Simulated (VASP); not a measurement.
# Pt2Cl (P3m1) in VASP: notebook

Pt2Cl is run at these levels: PBE; tasks: relaxation of cell and atoms, single point.

Everything below comes from runs of VASP 6.6.1. Logs are shortened: lines on timing, memory, paths and dates and some standing lists are left out, and cuts for length are marked.

## 1. The cell of the first run

Symmetry: P3m1, No. 156, trigonal system. The conventional cell has a = 2.832 Å, b = 2.832 Å, c = 7.151 Å, α = 90.00°, β = 90.00°, γ = 120.00°. Pt (site symmetry 3m) has 9 Pt at 2.80 to 2.83 Å and 3 Cl at 3.05 Å within 3.7 Å. Pt (site symmetry 3m) has 1 Cl at 2.29 Å and 9 Pt at 2.80 to 2.83 Å within 3.0 Å. Within 3.1 Å of Cl (site symmetry 3m) lie 4 Pt at 2.29 to 3.05 Å and 6 Cl at 2.83 Å.

The cell was generated, and may not be a known phase.

## 2. Relaxation of cell and atoms, PBE

INCAR reads:

```
SYSTEM = Pt2Cl
  ALGO = Normal
  EDIFF = 1E-7
  EDIFFG = -0.04
  ENCUT = 500
  GGA = PE
  GGA_COMPAT = .FALSE.
  IBRION = 2
  ISIF = 3
  ISMEAR = 0
  LASPH = .TRUE.
  LCHARG = .FALSE.
  LREAL = .FALSE.
  LWAVE = .FALSE.
  NELM = 120
  NELMIN = 4
  NSW = 90
  PREC = Accurate
  SIGMA = 0.1
```

KPOINTS reads:

```
k-points
0
G
  6 6 4
  0 0 0
```

POSCAR reads:

```
Pt2Cl
1.0
    2.8315689647      0.0000000000      0.0000000000
   -1.4157844823      2.4522106560      0.0000000000
    0.0000000000      0.0000000000      7.1508361340
Pt Cl
2 1
Direct
    0.3333333333      0.6666666667      0.6257849991
    0.0000000000      0.0000000000      0.3071487197
    0.0000000000      0.0000000000      0.9865925111
```

Potentials or basis: VASP PAW PBE potentials, release 64 (Pt, Cl).

Run with:

```
$ cat potpaw_PBE.64/Pt/POTCAR potpaw_PBE.64/Cl/POTCAR > POTCAR
$ mpirun -np 1 vasp_std > vasp.out
```

OUTCAR:

```text
SYSTEM = Pt2Cl
   EDIFF = 1E-7
   EDIFFG = -0.04
   ENCUT = 500
   GGA = PE
   IBRION = 2
   ISIF = 3
   ISMEAR = 0
   LASPH = .TRUE.
   LREAL = .FALSE.
   NELM = 120
   NELMIN = 4
   NSW = 90
   PREC = Accurate

 ion  position               nearest neighbor table
   1  0.333  0.667  0.626-   2 2.80   2 2.80   2 2.80   3 3.05   3 3.05   3 3.05
   2  0.000  0.000  0.307-   3 2.29   1 2.80   1 2.80   1 2.80
   3  0.000  0.000  0.987-   2 2.29   1 3.05   1 3.05   1 3.05

  LATTYP: Found a hexagonal cell.
 ALAT       =     2.8315689647
 C/A-ratio  =     2.5253971290

  Lattice vectors:

 A1 = (   2.8315689647,   0.0000000000,   0.0000000000)
 A2 = (  -1.4157844823,   2.4522106560,   0.0000000000)
 A3 = (   0.0000000000,   0.0000000000,   7.1508361340)

Analysis of symmetry for initial positions (statically):
=====================================================================
 Subroutine PRICEL returns:
 Original cell was already a primitive cell.

 Routine SETGRP: Setting up the symmetry group for a
 hexagonal supercell.

 Subroutine GETGRP returns: Found  6 space group operations
 (whereof  6 operations were pure point group operations)
 out of a pool of 24 trial point group operations.

The static configuration has the point symmetry C_3v.

Analysis of symmetry for dynamics (positions and initial velocities):
=====================================================================
 Subroutine PRICEL returns:
 Original cell was already a primitive cell.

 Routine SETGRP: Setting up the symmetry group for a
 hexagonal supercell.

 Subroutine GETGRP returns: Found  6 space group operations
 (whereof  6 operations were pure point group operations)
 out of a pool of 24 trial point group operations.

The dynamic configuration has the point symmetry C_3v.

 Subroutine INISYM returns: Found  6 space group operations
 (whereof  6 operations are pure point group operations),
 and found     1 'primitive' translations

----------------------------------------------------------------------------------------

                                     Primitive cell

  volume of cell :      49.6526

  direct lattice vectors                    reciprocal lattice vectors
     2.831568965  0.000000000  0.000000000     0.353161096  0.203897654  0.000000000
    -1.415784482  2.452210656  0.000000000     0.000000000  0.407795308  0.000000000
     0.000000000  0.000000000  7.150836134     0.000000000  0.000000000  0.139843786

  length of vectors
     2.831568965  2.831568965  7.150836134     0.407795308  0.407795308  0.139843786

  position of ions in fractional coordinates (direct lattice)
     0.333333333  0.666666667  0.625784999
     0.000000000  0.000000000  0.307148720
     0.000000000  0.000000000  0.986592511

  ion indices of the primitive-cell ions
   primitive index   ion index
                 1           1
                 2           2
                 3           3

----------------------------------------------------------------------------------------

 KPOINTS: k-points

Automatic generation of k-mesh.
 Grid dimensions read from file:
 generate k-points for:    6    6    4

 Generating k-lattice:

  Cartesian coordinates                     Fractional coordinates (reciprocal lattice)
     0.058860183  0.033982942  0.000000000     0.166666667  0.000000000  0.000000000
     0.000000000  0.067965885  0.000000000     0.000000000  0.166666667  0.000000000
     0.000000000  0.000000000  0.034960947     0.000000000  0.000000000  0.250000000

  Length of vectors
     0.067965885  0.067965885  0.034960947

  Shift w.r.t. Gamma in fractional coordinates (k-lattice)
     0.000000000  0.000000000  0.000000000

 Subroutine IBZKPT returns following result:
 ===========================================

 Found     24 irreducible k-points:

 Following reciprocal coordinates:
            Coordinates               Weight
  0.000000  0.000000  0.000000      1.000000
  0.166667  0.000000  0.000000      6.000000
  0.333333 -0.000000  0.000000      6.000000
  0.500000  0.000000  0.000000      3.000000
  0.166667  0.166667  0.000000      6.000000
  0.333333  0.166667  0.000000     12.000000
[... 16 lines left out ...]
  0.333333  0.166667  0.500000     12.000000
  0.333333  0.333333  0.500000      2.000000
   k-points           NKPTS =     24   k-points in BZ     NKDIM =     24   number of bands    NBANDS=     17
   number of dos      NEDOS =    301   number of ions     NIONS =      3
   total plane-waves  NPLWV =  31104
   dimension x,y,z NGX =    24 NGY =   24 NGZ =   54
   dimension x,y,z NGXF=    48 NGYF=   48 NGZF=  108
   ions per type =               2   1
   NGX,Y,Z   is equivalent  to a cutoff of  14.09, 14.09, 12.55 a.u.
   NGXF,Y,Z  is equivalent  to a cutoff of  28.18, 28.18, 25.11 a.u.
 SYSTEM =  Pt2Cl
   PREC   = accura    normal or accurate (medium, high low for compatibility)
   ISTART =      0    job   : 0-new  1-cont  2-samecut
   ICHARG =      2    charge: 1-file 2-atom 10-const
   ISPIN  =      1    spin polarized calculation?
   LNONCOLLINEAR =      F non collinear calculations
   LSORBIT =      F    spin-orbit coupling
   LASPH  =      T    aspherical Exc in radial PAW
   ENCUT  =  500.0 eV  36.75 Ry    6.06 a.u.   5.16  5.16 13.04*2*pi/ulx,y,z
   NELM   =    120;   NELMIN=  4; NELMDL= -5     # of ELM steps
   EDIFF  = 0.1E-06   stopping-criterion for ELM
   LREAL  =      F    real-space projection
   EDIFFG = -.4E-01   stopping-criterion for IOM
   NSW    =     90    number of steps for IOM
   IBRION =      2    ionic relax: 0-MD 1-quasi-New 2-CG
   NFREE  =      1    steps in history (QN), initial steepest desc. (CG)
   ISIF   =      3    stress and relaxation
   ISYM   =      2    0-nonsym 1-usesym 2-fastsym
   POTIM  = 0.5000    time-step for ionic-motion
   TEBEG  =    0.0;   TEEND  =   0.0 temperature during run
   PSTRESS=    0.0 pullay stress
   NELECT =      27.0000    total number of electrons
   NUPDOWN=      -1.0000    fix difference up-down
   EMIN   =  10.00;   EMAX   =-10.00  energy-range for DOS
   EFERMI =   0.00;   METHOD = LEGACY
   ISMEAR =     0;   SIGMA  =   0.10  broadening in eV -4-tet -1-fermi 0-gaus
   EFERMI_NEDOS =   21; number of points for ismear=-14 and -15
   IALGO  =     38    algorithm
   IMIX   =      4    mixing-type and parameters
     AMIX     =   0.40;   BMIX     =  1.00
     AMIX_MAG =   1.60;   BMIX_MAG =  1.00
  volume/ion in A,a.u.               =      16.55       111.69
  Fermi-wavevector in a.u.,A,eV,Ry     =   1.336233  2.525114 24.293453  1.785518
  Thomas-Fermi vector in A             =   2.464875
   LORBIT       =      0    0 simple, 1 ext, 2 COOP (PROOUT), +10 PAW based schemes
   GGA     = PE    functional components
   LHFCALC =     F    Hartree Fock is set to
   AEXX    =    0.0000 exact exchange contribution
   IVDW    =     0    specifies the selected vdW correction
   LEPSILON=     F    determine dielectric tensor
   LRPA    =     F    only Hartree local field effects (RPA)
 conjugate gradient relaxation of ions
 non-spin polarized calculation
 Gauss-broadening in eV      SIGMA  =   0.10
  energy-cutoff  :      500.00
  volume of cell :       49.65
 maximum number of plane-waves:      1286
 NGX is ok and might be reduce to    24

--------------------------------------- Ionic step        1  -------------------------------------------

 number of electron      27.0000000 magnetization

 Free energy of the ion-electron system (eV)
  ---------------------------------------------------
  ext. energy  EPLUGINS =         0.00000000
  ---------------------------------------------------
  free energy    TOTEN  =       -13.07451510 eV

  energy without entropy =      -13.06333926  energy(sigma->0) =      -13.06892718

------------------------ aborting loop because EDIFF is reached ----------------------------------------

  FORCE on cell =-STRESS in cart. coord.  units (eV):
  Direction    XX          YY          ZZ          XY          YZ          ZX
  --------------------------------------------------------------------------------------
  -------------------------------------------------------------------------------------
  Total        0.0207211      0.0207211      1.5149529      0.0000000      0.0000000     -0.0000000
  in kB        0.6686226      0.6686226     48.8841374      0.0000000      0.0000000     -0.0000000
  external PRESSURE =      16.7404609 kB  Pullay stress =       0.0000000 kB
[... 92 lines left out ...]
  FREE ENERGIE OF THE ION-ELECTRON SYSTEM (eV)
  ---------------------------------------------------
  free  energy   TOTEN  =       -13.0858887309 eV

  energy  without entropy=      -13.0753414521  energy(sigma->0) =      -13.08061509

[... ionic steps 4 to 20 ...]

--------------------------------------- Ionic step       21  -------------------------------------------

 number of electron      26.9999998 magnetization

------------------------ aborting loop because EDIFF is reached ----------------------------------------

  FORCE on cell =-STRESS in cart. coord.  units (eV):
  Direction    XX          YY          ZZ          XY          YZ          ZX
  --------------------------------------------------------------------------------------
  -------------------------------------------------------------------------------------
  Total        0.0503652      0.0503652     -0.0681922      0.0000000      0.0000000      0.0000000
  in kB        1.5099771      1.5099771     -2.0444372      0.0000000      0.0000000      0.0000000
  external PRESSURE =       0.3251723 kB  Pullay stress =       0.0000000 kB
[... 59 lines left out ...]
  energy  without entropy=      -13.1333986425  energy(sigma->0) =      -13.14052156

--------------------------------------- Ionic step       23  -------------------------------------------

 number of electron      26.9999998 magnetization

 Free energy of the ion-electron system (eV)
  ---------------------------------------------------
  ext. energy  EPLUGINS =         0.00000000
  ---------------------------------------------------
  free energy    TOTEN  =       -13.14784153 eV

  energy without entropy =      -13.13346283  energy(sigma->0) =      -13.14065218

 E-fermi :   7.1667     XC(G=0): -11.6329

 val. band max:        7.1178185874   @ k =   0.5000   0.0000   0.5000
 cond. band min:       7.1743138005   @ k =   0.5000   0.0000   0.2500
 fundamental gap:      0.0564952132
 Fermi energy:         7.1666896860

 k-point     1 :       0.0000    0.0000    0.0000
  band No.  band energies     occupation
      1      -9.9555      2.00000
      2      -1.0660      2.00000
      3       0.4350      2.00000
      4       0.8802      2.00000
      5       3.9033      2.00000
      6       3.9033      2.00000
[... 9 lines left out ...]
     16       8.2568      0.00000
     17      10.9360      0.00000
[... 488 lines left out ...]
  FREE ENERGIE OF THE ION-ELECTRON SYSTEM (eV)
  ---------------------------------------------------
  free  energy   TOTEN  =       -13.1478415274 eV

  energy  without entropy=      -13.1334628268  energy(sigma->0) =      -13.14065218

 reached required accuracy - stopping structural energy minimisation
```

Wall time 4.6 min (1 thread of Intel Xeon 8481C, shared host); peak memory 0.2 GiB.

What came out:

```yaml
Free_energy: -13.1478 eV
Relaxed_volume: 17.83 Å³/atom
Relaxed_cell: a = 2.804 Å, b = 2.804 Å, c = 7.856 Å, α = 90.00°, β = 90.00°, γ = 120.00°
Space_group_after_relaxing_to_0.1_Å: P3m1 (No. 156)
Energy_gained_by_relaxing: 24.4 meV/atom
Ionic_steps: 23
Pressure_after_relaxing: 0.1 GPa
Largest_force_after_relaxing: 0.023 eV/Å
Band_gap_on_the_k_mesh: zero (an odd number of electrons rules out a gap without spin polarisation)
```

Forces on the atoms (eV/Å):
```
Pt   0.000  0.000  0.007
Pt   0.000  0.000 -0.023
Cl   0.000  0.000  0.016
```

Step by step:
```csv
step,energy change (eV),largest force (eV/Å),pressure (GPa),volume (Å³)
1,0.0000,0.1157,1.67,49.65
2,-0.0072,0.4461,-2.36,50.90
3,-0.0114,0.2818,-0.93,50.42
4,-0.0197,0.3191,0.26,50.15
5,-0.0215,0.3489,1.15,49.96
6,-0.0276,0.3184,1.08,50.12
7,-0.0433,0.2042,1.00,50.61
8,-0.0582,0.3398,1.53,51.58
9,-0.0660,0.2381,-1.27,53.00
10,-0.0662,0.2327,-0.94,52.82
11,-0.0708,0.0844,-0.31,52.96
12,-0.0710,0.0935,-0.15,52.99
13,-0.0715,0.0355,0.34,52.89
14,-0.0715,0.0282,0.40,52.88
15,-0.0719,0.0158,0.25,52.97
16,-0.0721,0.0610,0.06,53.11
17,-0.0723,0.0581,-0.03,53.17
18,-0.0725,0.0810,-0.28,53.35
19,-0.0726,0.0811,-0.25,53.36
20,-0.0728,0.0804,-0.16,53.39
21,-0.0730,0.0855,0.03,53.44
22,-0.0731,0.0657,0.06,53.45
23,-0.0733,0.0228,0.13,53.48
```

Final structure:
```xyz
3
Lattice="2.8037 0.0000 0.0000 -1.4019 2.4281 0.0000 0.0000 0.0000 7.8559" Properties=species:S:1:pos:R:3 pbc="T T T"
Pt    0.0000    1.6187    4.7097
Pt    0.0000    0.0000    2.4031
Cl    0.0000    0.0000    0.1109
```

Levels at points of the mesh, in eV from the Fermi level:
| k point | band 10 | band 11 | band 12 | band 13 | band 14 | band 15 | band 16 | band 17 |
| --- | --- | --- | --- | --- | --- | --- | --- | --- |
| (0.00, 0.00, 0.00) | -1.64 | -1.64 | -0.22 | -0.22 | 0.85 | 0.85 | 1.09 | 3.77 |
| (0.50, 0.00, 0.00) | -1.04 | -0.18 | -0.08 | 0.14 | 0.79 | 1.93 | 2.95 | 5.84 |
| (0.00, 0.00, 0.50) | -1.62 | -1.62 | -0.66 | -0.25 | -0.25 | 0.86 | 0.86 | 5.84 |
| (0.50, 0.00, 0.50) | -1.15 | -0.05 | 0.15 | 0.27 | 0.79 | 1.76 | 3.08 | 6.07 |

Caveat: the k points lie up to 0.43 Å⁻¹ apart in the final cell, too coarse for converged energies and pressures of a metal; spin-orbit coupling is left out, which moves the levels of the heavy elements.

## 3. Single point, PBE

This run uses another cell than the first one, of 17.87 Å³/atom.

INCAR reads:

```
  PREC = Accurate
  ENCUT = 500
  EDIFF = 1E-6
  ISMEAR = 0
  SIGMA = 0.1
  LREAL = F
  LASPH = T
  NELM = 120
  ALGO = Normal
  ISIF = 2
  LWAVE = F
  LCHARG = T
  GGA = PE
  LELF = T
  LVHAR = T
  NBANDS = 20
  GGA_COMPAT = F
```

KPOINTS reads:

```
Automatic mesh
0
Gamma
  6 6 4
```

POSCAR reads:

```
Pt2Cl
1.0
    2.8046991519      0.0000000000      0.0000000000
   -1.4023495759      2.4289407156      0.0000000000
    0.0000000000      0.0000000000      7.8702262742
Pt Cl
2 1
Direct
    0.3333333333      0.6666666667      0.5994156027
    0.0000000000      0.0000000000      0.3055880956
    0.0000000000      0.0000000000      1.0145225316
```

Potentials or basis: VASP PAW PBE potentials, release 64 (Pt, Cl).

Run with:

```
$ cat potpaw_PBE.64/Pt/POTCAR potpaw_PBE.64/Cl/POTCAR > POTCAR
$ mpirun -np 1 vasp_std > vasp.out
```

Wall time 24 s (1 thread of Intel Xeon 8481C, shared host); peak memory 0.17 GiB.

It converged, with:

```yaml
Free_energy: -13.1504 eV
Pressure: -0.1 GPa
Largest_force: 0.034 eV/Å
Band_gap_on_the_k_mesh: zero (an odd number of electrons rules out a gap without spin polarisation)
```

Forces on the atoms (eV/Å):
```
Pt   0.000  0.000 -0.034
Pt   0.000  0.000  0.027
Cl   0.000  0.000  0.007
```

Stress tensor (GPa, compression positive):
```
-0.19  0.00  0.00
 0.00 -0.19  0.00
 0.00  0.00 -0.05
```

Levels at points of the mesh, in eV from the Fermi level:
| k point | band 9 | band 10 | band 11 | band 12 | band 13 | band 14 | band 15 | band 16 | band 17 | band 18 |
| --- | --- | --- | --- | --- | --- | --- | --- | --- | --- | --- |
| (0.00, 0.00, 0.00) | -2.72 | -1.64 | -1.64 | -0.22 | -0.22 | 0.84 | 0.84 | 1.08 | 3.77 | 10.59 |
| (0.50, 0.00, 0.00) | -1.08 | -1.03 | -0.18 | -0.07 | 0.14 | 0.80 | 1.93 | 2.95 | 5.84 | 7.55 |
| (0.00, 0.00, 0.50) | -2.72 | -1.62 | -1.62 | -0.66 | -0.25 | -0.25 | 0.86 | 0.86 | 5.84 | 10.37 |
| (0.50, 0.00, 0.50) | -1.18 | -1.14 | -0.05 | 0.15 | 0.28 | 0.80 | 1.77 | 3.08 | 6.07 | 6.84 |

Caveat: the k points lie up to 0.43 Å⁻¹ apart, too coarse for converged energies and pressures of a metal; spin-orbit coupling is left out, which moves the levels of the heavy elements.

The gap in the log of VASP goes by the Fermi energy; the results here count the filled bands.